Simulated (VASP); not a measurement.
# Ir (P6_3/mmc) in VASP: a series of runs

Runs on Ir. Level: LDA. Tasks: single point.

Program: VASP 6.6.1. These are calculated values, not measurements. Logs are shortened: lines on timing, memory, paths and dates and some standing lists are left out, and cuts for length are marked.

## (1) The cell of the first run

It takes space group P6_3/mmc (No. 194, hexagonal). The conventional cell has a = 2.759 Å, b = 2.759 Å, c = 4.386 Å, α = 90.00°, β = 90.00°, γ = 120.00°. Ir (site symmetry -6m2) has 12 Ir at 2.71 to 2.76 Å within 3.6 Å.

This isn't the form of Ir at room conditions, which is fcc.

## (2) Single point, LDA

Contents of INCAR:

```
PREC = Accurate
ENCUT = 520
EDIFF = 1E-6
ISMEAR = 0
SIGMA = 0.15
LREAL = F
LASPH = T
NELM = 80
ALGO = Normal
ISIF = 2
LWAVE = F
LCHARG = T
GGA = CA
LELF = T
LVHAR = T
NBANDS = 16
```

Contents of KPOINTS:

```
Automatic mesh
0
Gamma
  18 18 10
```

Contents of POSCAR:

```
Ir
1.0
    2.7593000000      0.0000000000      0.0000000000
   -1.3796500000      2.3896238966      0.0000000000
    0.0000000000      0.0000000000      4.3862377060
Ir
2
Direct
    0.6666666667      0.3333333333      0.7500000000
    0.3333333333      0.6666666667      0.2500000000
```

Potentials or basis: VASP PAW LDA potentials, release 64 (Ir).

On the command line:

```bash
cat potpaw_LDA.64/Ir/POTCAR > POTCAR
mpirun -np 1 vasp_std > vasp.out
```

OUTCAR:

```text
PREC = Accurate
   ENCUT = 520
   EDIFF = 1E-6
   ISMEAR = 0
   LREAL = F
   LASPH = T
   NELM = 80
   ISIF = 2
   GGA = CA

 ion  position               nearest neighbor table
   1  0.667  0.333  0.750-   2 2.71   2 2.71   2 2.71   2 2.71   2 2.71   2 2.71
   2  0.333  0.667  0.250-   1 2.71   1 2.71   1 2.71   1 2.71   1 2.71   1 2.71

  LATTYP: Found a hexagonal cell.
 ALAT       =     2.7593000000
 C/A-ratio  =     1.5896197246

  Lattice vectors:

 A1 = (   2.7593000000,   0.0000000000,   0.0000000000)
 A2 = (  -1.3796500000,   2.3896238966,   0.0000000000)
 A3 = (   0.0000000000,   0.0000000000,   4.3862377060)

Analysis of symmetry for initial positions (statically):
=====================================================================
 Subroutine PRICEL returns:
 Original cell was already a primitive cell.

 Routine SETGRP: Setting up the symmetry group for a
 hexagonal supercell.

 Subroutine GETGRP returns: Found 24 space group operations
 (whereof 12 operations were pure point group operations)
 out of a pool of 24 trial point group operations.

The static configuration has the point symmetry D_3d.
 The point group associated with its full space group is D_6h.

Analysis of symmetry for dynamics (positions and initial velocities):
=====================================================================
 Subroutine PRICEL returns:
 Original cell was already a primitive cell.

 Routine SETGRP: Setting up the symmetry group for a
 hexagonal supercell.

 Subroutine GETGRP returns: Found 24 space group operations
 (whereof 12 operations were pure point group operations)
 out of a pool of 24 trial point group operations.

The dynamic configuration has the point symmetry D_3d.
 The point group associated with its full space group is D_6h.

 Subroutine INISYM returns: Found 24 space group operations
 (whereof 12 operations are pure point group operations),
 and found     1 'primitive' translations

----------------------------------------------------------------------------------------

                                     Primitive cell

  volume of cell :      28.9215

  direct lattice vectors                    reciprocal lattice vectors
     2.759300000  0.000000000  0.000000000     0.362410756  0.209237948  0.000000000
    -1.379650000  2.389623897  0.000000000     0.000000000  0.418475895  0.000000000
     0.000000000  0.000000000  4.386237706     0.000000000  0.000000000  0.227985820

  length of vectors
     2.759300000  2.759300000  4.386237706     0.418475895  0.418475895  0.227985820

  position of ions in fractional coordinates (direct lattice)
     0.666666667  0.333333333  0.750000000
     0.333333333  0.666666667  0.250000000

  ion indices of the primitive-cell ions
   primitive index   ion index
                 1           1
                 2           2

----------------------------------------------------------------------------------------

 KPOINTS: Automatic mesh

Automatic generation of k-mesh.
 Grid dimensions read from file:
 generate k-points for:   18   18   10

 Generating k-lattice:

  Cartesian coordinates                     Fractional coordinates (reciprocal lattice)
     0.020133931  0.011624330  0.000000000     0.055555556  0.000000000  0.000000000
     0.000000000  0.023248661  0.000000000     0.000000000  0.055555556  0.000000000
     0.000000000  0.000000000  0.022798582     0.000000000  0.000000000  0.100000000

  Length of vectors
     0.023248661  0.023248661  0.022798582

  Shift w.r.t. Gamma in fractional coordinates (k-lattice)
     0.000000000  0.000000000  0.000000000

 Subroutine IBZKPT returns following result:
 ===========================================

 Found    222 irreducible k-points:

 Following reciprocal coordinates:
            Coordinates               Weight
  0.000000  0.000000  0.000000      1.000000
  0.055556 -0.000000  0.000000      6.000000
  0.111111 -0.000000  0.000000      6.000000
  0.166667 -0.000000  0.000000      6.000000
  0.222222 -0.000000  0.000000      6.000000
  0.277778 -0.000000  0.000000      6.000000
[... 16 lines left out ...]
  0.333333  0.111111  0.000000     12.000000
  0.388889  0.111111  0.000000     12.000000
 [... further k-points ...]
   k-points           NKPTS =    222   k-points in BZ     NKDIM =    222   number of bands    NBANDS=     16
   number of dos      NEDOS =    301   number of ions     NIONS =      2
   total plane-waves  NPLWV =  20736
   dimension x,y,z NGX =    24 NGY =   24 NGZ =   36
   dimension x,y,z NGXF=    48 NGYF=   48 NGZF=   72
   ions per type =               2
   NGX,Y,Z   is equivalent  to a cutoff of  14.46, 14.46, 13.64 a.u.
   NGXF,Y,Z  is equivalent  to a cutoff of  28.92, 28.92, 27.29 a.u.
 SYSTEM =  unknown system
   PREC   = accura    normal or accurate (medium, high low for compatibility)
   ISTART =      0    job   : 0-new  1-cont  2-samecut
   ICHARG =      2    charge: 1-file 2-atom 10-const
   ISPIN  =      1    spin polarized calculation?
   LNONCOLLINEAR =      F non collinear calculations
   LSORBIT =      F    spin-orbit coupling
   LASPH  =      T    aspherical Exc in radial PAW
   ENCUT  =  520.0 eV  38.22 Ry    6.18 a.u.   5.13  5.13  8.16*2*pi/ulx,y,z
   NELM   =     80;   NELMIN=  2; NELMDL= -5     # of ELM steps
   EDIFF  = 0.1E-05   stopping-criterion for ELM
   LREAL  =      F    real-space projection
   EDIFFG = 0.1E-04   stopping-criterion for IOM
   NSW    =      0    number of steps for IOM
   IBRION =     -1    ionic relax: 0-MD 1-quasi-New 2-CG
   NFREE  =      0    steps in history (QN), initial steepest desc. (CG)
   ISIF   =      2    stress and relaxation
   ISYM   =      2    0-nonsym 1-usesym 2-fastsym
   POTIM  = 0.5000    time-step for ionic-motion
   TEBEG  =    0.0;   TEEND  =   0.0 temperature during run
   PSTRESS=    0.0 pullay stress
   NELECT =      18.0000    total number of electrons
   NUPDOWN=      -1.0000    fix difference up-down
   EMIN   =  10.00;   EMAX   =-10.00  energy-range for DOS
   EFERMI =   0.00;   METHOD = LEGACY
   ISMEAR =     0;   SIGMA  =   0.15  broadening in eV -4-tet -1-fermi 0-gaus
   EFERMI_NEDOS =   21; number of points for ismear=-14 and -15
   IALGO  =     38    algorithm
   IMIX   =      4    mixing-type and parameters
     AMIX     =   0.40;   BMIX     =  1.00
     AMIX_MAG =   1.60;   BMIX_MAG =  1.00
  volume/ion in A,a.u.               =      14.46        97.59
  Fermi-wavevector in a.u.,A,eV,Ry     =   1.397737  2.641340 26.581276  1.953669
  Thomas-Fermi vector in A             =   2.520964
   LORBIT       =      0    0 simple, 1 ext, 2 COOP (PROOUT), +10 PAW based schemes
   GGA     = CA    functional components
   LHFCALC =     F    Hartree Fock is set to
   AEXX    =    0.0000 exact exchange contribution
   IVDW    =     0    specifies the selected vdW correction
   LEPSILON=     F    determine dielectric tensor
   LRPA    =     F    only Hartree local field effects (RPA)
 non-spin polarized calculation
 Gauss-broadening in eV      SIGMA  =   0.15
  energy-cutoff  :      520.00
  volume of cell :       28.92
 maximum number of plane-waves:       808
 NGX is ok and might be reduce to    24

 number of electron      18.0000000 magnetization

 Free energy of the ion-electron system (eV)
  ---------------------------------------------------
  ext. energy  EPLUGINS =         0.00000000
  ---------------------------------------------------
  free energy    TOTEN  =       -20.46607965 eV

  energy without entropy =      -20.44024094  energy(sigma->0) =      -20.45316030

 E-fermi :  10.0697     XC(G=0): -14.0115

 val. band max:       10.0553077351   @ k =   0.0556  -0.0000   0.4000
 cond. band min:      10.0793978658   @ k =   0.3333   0.3333   0.0000
 fundamental gap:      0.0240901307
 Fermi energy:        10.0697484781

 k-point     1 :       0.0000    0.0000    0.0000
  band No.  band energies     occupation
      1      -0.9450      2.00000
      2       2.1078      2.00000
      3       6.2885      2.00000
      4       6.2885      2.00000
      5       6.3888      2.00000
      6       6.9740      2.00000
[... 8 lines left out ...]
     15      26.7587      0.00000
     16      27.5937      0.00000

 k-point     2 :       0.0556   -0.0000    0.0000
  band No.  band energies     occupation
      1      -0.8282      2.00000
      2       2.2097      2.00000
      3       6.0213      2.00000
      4       6.3856      2.00000
      5       6.6316      2.00000
      6       6.9126      2.00000
[... 8 lines left out ...]
     15      26.9046      0.00000
     16      27.7701      0.00000

 k-point     3 :       0.1111   -0.0000    0.0000
  band No.  band energies     occupation
      1      -0.4866      2.00000
      2       2.4955      2.00000
      3       5.6764      2.00000
      4       6.6728      2.00000
      5       6.7114      2.00000
      6       6.9685      2.00000
[... 8 lines left out ...]
     15      27.2867      0.00000
     16      28.0401      0.00000

 k-point     4 :       0.1667   -0.0000    0.0000
  band No.  band energies     occupation
      1       0.0511      2.00000
      2       2.8909      2.00000
      3       5.3499      2.00000
      4       6.1826      2.00000
      5       6.4917      2.00000
      6       7.0117      2.00000
[... 8 lines left out ...]
     15      27.4535      0.00000
     16      27.5596      0.00000
[... 324 lines left out ...]
 k-point    22 :       0.2778    0.1111    0.0000
  band No.  band energies     occupation
      1       2.4035      2.00000
      2       3.4450      2.00000
      3       4.0528      2.00000
      4       5.1718      2.00000
      5       5.9540      2.00000
      6       6.6101      2.00000
[... 8 lines left out ...]
     15      21.8880      0.00000
     16      25.1669      0.00000

 k-point    23 :       0.3333    0.1111    0.0000
  band No.  band energies     occupation
      1       2.8282      2.00000
      2       3.2360      2.00000
      3       3.6697      2.00000
      4       5.6056      2.00000
      5       5.8555      2.00000
      6       6.8017      2.00000
[... 8 lines left out ...]
     15      20.6702      0.00000
     16      24.6563      0.00000

 k-point    24 :       0.3889    0.1111    0.0000
  band No.  band energies     occupation
      1       3.0113      2.00000
      2       3.0993      2.00000
      3       3.4351      2.00000
      4       5.8091      2.00000
      5       6.0385      2.00000
      6       6.6456      2.00000
[... 8 lines left out ...]
     15      20.6811      0.00000
     16      23.1609      0.00000

 [... further k-points ...]
[... 5 lines left out ...]
  --------------------------------------------------------------------------------------
  -------------------------------------------------------------------------------------
  Total       -2.5572196     -2.5572196     -1.3269445      0.0000000      0.0000000      0.0000000
  in kB     -141.6635003   -141.6635003    -73.5093727      0.0000000      0.0000000      0.0000000
  external PRESSURE =    -118.9454577 kB  Pullay stress =       0.0000000 kB

 VOLUME and BASIS-vectors are now :
 -----------------------------------------------------------------------------
  energy-cutoff  :      520.00
  volume of cell :       28.92
      direct lattice vectors                 reciprocal lattice vectors
     2.759300000  0.000000000  0.000000000     0.362410756  0.209237948  0.000000000
    -1.379650000  2.389623897  0.000000000     0.000000000  0.418475895  0.000000000
     0.000000000  0.000000000  4.386237706     0.000000000  0.000000000  0.227985820

 POSITION                                       TOTAL-FORCE (eV/Angst)
 -----------------------------------------------------------------------------------
      1.37965      0.79654      3.28968         0.000000      0.000000      0.000000
     -0.00000      1.59308      1.09656        -0.000000     -0.000000      0.000000
 -----------------------------------------------------------------------------------
    total drift:                               -0.000000      0.000000     -0.000000

  FREE ENERGIE OF THE ION-ELECTRON SYSTEM (eV)
  ---------------------------------------------------
  free  energy   TOTEN  =       -20.4660796464 eV

  energy  without entropy=      -20.4402409442  energy(sigma->0) =      -20.45316030
```

It took 45 s on 1 thread of Intel Xeon 6975P-C (Granite Rapids), shared host; peak memory 0.21 GiB.

What came out:

```
Free energy            : -20.4661 eV
Pressure               : -11.9 GPa
Band gap on the k mesh : zero (bands 9 and 10 overlap by 3.29 eV)
```

Caveat: the stress differs along the axes, from -14 to -7 GPa; spin-orbit coupling is left out, which moves the levels of the heavy elements.

## (3) Single point, LDA

This run uses another cell than the first one, of 14.59 Å³/atom.

Contents of INCAR:

```
SYSTEM = Ir
PREC = Accurate ; ENCUT = 520
EDIFF = 1E-7 ; ISMEAR = 0
SIGMA = 0.15 ; LREAL = .False.
LASPH = .True. ; NELM = 60
ALGO = Normal ; ISIF = 2
LWAVE = .False. ; LCHARG = .True.
GGA = CA ; LELF = .True.
LVHAR = .True. ; NBANDS = 16
```

Contents of KPOINTS:

```
Automatic mesh
0
Gamma
  18 18 10
  0 0 0
```

Contents of POSCAR:

```
Ir
1.0
    2.7052421931      0.0000000000      0.0000000000
   -1.3526210966      2.3428084626      0.0000000000
    0.0000000000      0.0000000000      4.6055000000
Ir
2
Direct
    0.6666666667      0.3333333333      0.7500000000
    0.3333333333      0.6666666667      0.2500000000
```

Potentials or basis: VASP PAW LDA potentials, release 64 (Ir).

On the command line:

```bash
cat potpaw_LDA.64/Ir/POTCAR > POTCAR
mpirun -np 1 vasp_std > vasp.out
```

Wall time 41 s (1 thread of Intel Xeon 6975P-C (Granite Rapids), shared host); peak memory 0.2 GiB.

The run converged. Its results:

```yaml
Free_energy: -20.4018 eV
Pressure: -14.4 GPa
Band_gap_on_the_k_mesh: zero (bands 9 and 10 overlap by 3.46 eV)
```

Stress tensor (GPa, compression positive):
```
 -9.06   0.00   0.00
  0.00  -9.06   0.00
  0.00   0.00 -25.14
```

Levels at points of the mesh, in eV from the Fermi level:
```csv
k point,band 7,band 8,band 9,band 10,band 11,band 12
"(0.00, 0.00, 0.00)",-3.10,-1.82,-1.82,-1.08,0.36,0.36
"(0.50, 0.00, 0.00)",-3.04,0.78,1.05,1.35,3.02,4.53
"(0.00, 0.00, 0.50)",-3.64,-3.64,-0.37,-0.37,-0.37,-0.37
"(0.50, 0.00, 0.50)",-0.81,-0.81,1.22,1.22,2.04,2.04
```

Caveat: the stress differs along the axes, from -25 to -9 GPa; spin-orbit coupling is left out, which moves the levels of the heavy elements.

## (4) Single point, LDA

This run uses another cell than the first one, of 14.64 Å³/atom.

Contents of INCAR:

```
SYSTEM = Ir
PREC     = Accurate       ! precision mode
ENCUT    = 520            ! plane-wave cutoff, eV
EDIFF    = 1E-6           ! SCF threshold, eV
ISMEAR   = 0              ! smearing method
SIGMA    = 0.15           ! smearing width, eV
LREAL    = .False.        ! projectors in reciprocal space
LASPH    = .True.         ! aspherical terms in the spheres
NELM     = 60             ! most SCF steps
ALGO     = Normal         ! electronic algorithm
ISIF     = 2              ! what is computed and relaxed
LWAVE    = .False.        ! write WAVECAR
LCHARG   = .False.        ! write CHGCAR
NBANDS   = 16             ! bands
```

KPOINTS is that of step 3.

POSCAR: that of step 3 with these lines changed.

```diff
@@ -4,3 +4,3 @@
    -1.3526210966      2.3428084626      0.0000000000
-    0.0000000000      0.0000000000      4.6055000000
+    0.0000000000      0.0000000000      4.6202000000
 Ir
```

On the command line:

```bash
cat potpaw_LDA.64/Ir/POTCAR > POTCAR
mpirun -np 1 vasp_std > vasp.out
```

It took 45 s on 1 thread of Intel Xeon 6975P-C (Granite Rapids), shared host; peak memory 0.2 GiB.

It converged, with:

```
Free energy            : -20.3869 eV
Pressure               : -15.3 GPa
Band gap on the k mesh : zero (bands 9 and 10 overlap by 3.46 eV)
```

Stress tensor (GPa, compression positive):
```
 -9.70   0.00   0.00
  0.00  -9.70   0.00
  0.00   0.00 -26.56
```

Levels at points of the mesh, in eV from the Fermi level:
| k point | band 7 | band 8 | band 9 | band 10 | band 11 | band 12 |
| --- | --- | --- | --- | --- | --- | --- |
| (0.00, 0.00, 0.00) | -3.08 | -1.78 | -1.78 | -1.09 | 0.36 | 0.36 |
| (0.50, 0.00, 0.00) | -3.01 | 0.77 | 1.07 | 1.36 | 3.02 | 4.52 |
| (0.00, 0.00, 0.50) | -3.61 | -3.61 | -0.36 | -0.36 | -0.36 | -0.36 |
| (0.50, 0.00, 0.50) | -0.79 | -0.79 | 1.24 | 1.24 | 2.03 | 2.03 |

Caveat: the stress differs along the axes, from -27 to -10 GPa; spin-orbit coupling is left out, which moves the levels of the heavy elements.

## (5) Single point, LDA

This run uses another cell than the first one, of 14.72 Å³/atom.

Contents of INCAR:

```
SYSTEM = Ir
PREC = Accurate ; ENCUT = 520
EDIFF = 1E-6 ; ISMEAR = 0
SIGMA = 0.15 ; LREAL = .False.
LASPH = .True. ; NELM = 80
ALGO = Normal ; ISIF = 2
LWAVE = .False. ; LCHARG = .False.
GGA = CA ; NBANDS = 16
```

Contents of KPOINTS:

```
regular mesh
0
Gamma
  18 18 10
  0 0 0
```

Contents of POSCAR:

```
Ir
1.0
    2.8315000000      0.0000000000      0.0000000000
   -1.4157500000      2.4521509308      0.0000000000
    0.0000000000      0.0000000000      4.2400000000
Ir
2
Direct
    0.6666666667      0.3333333333      0.7500000000
    0.3333333333      0.6666666667      0.2500000000
```

On the command line:

```bash
cat potpaw_LDA.64/Ir/POTCAR > POTCAR
mpirun -np 1 vasp_std > vasp.out
```

It took 41 s on 1 thread of Intel Xeon 6975P-C (Granite Rapids), shared host; peak memory 0.21 GiB.

The run converged. Its results:

```yaml
Free_energy: -20.3103 eV
Pressure: -14.9 GPa
Band_gap_on_the_k_mesh: zero (bands 9 and 10 overlap by 2.86 eV)
```

Stress tensor (GPa, compression positive):
```
-22.20   0.00   0.00
  0.00 -22.20   0.00
  0.00   0.00  -0.30
```

Levels at points of the mesh, in eV from the Fermi level:
| k point | band 7 | band 8 | band 9 | band 10 | band 11 | band 12 |
| --- | --- | --- | --- | --- | --- | --- |
| (0.00, 0.00, 0.00) | -2.96 | -2.94 | -2.94 | 0.11 | 0.19 | 0.19 |
| (0.50, 0.00, 0.00) | -2.39 | 0.10 | 0.70 | 1.21 | 2.50 | 3.74 |
| (0.00, 0.00, 0.50) | -3.90 | -3.90 | -0.43 | -0.43 | -0.43 | -0.43 |
| (0.50, 0.00, 0.50) | -0.99 | -0.99 | 0.48 | 0.48 | 1.84 | 1.84 |

Caveat: the stress differs along the axes, from -22 to -0 GPa; spin-orbit coupling is left out, which moves the levels of the heavy elements.

(Part 1 of 2 ends here.)

The gap in the log of VASP goes by the Fermi energy; the results here count the filled bands.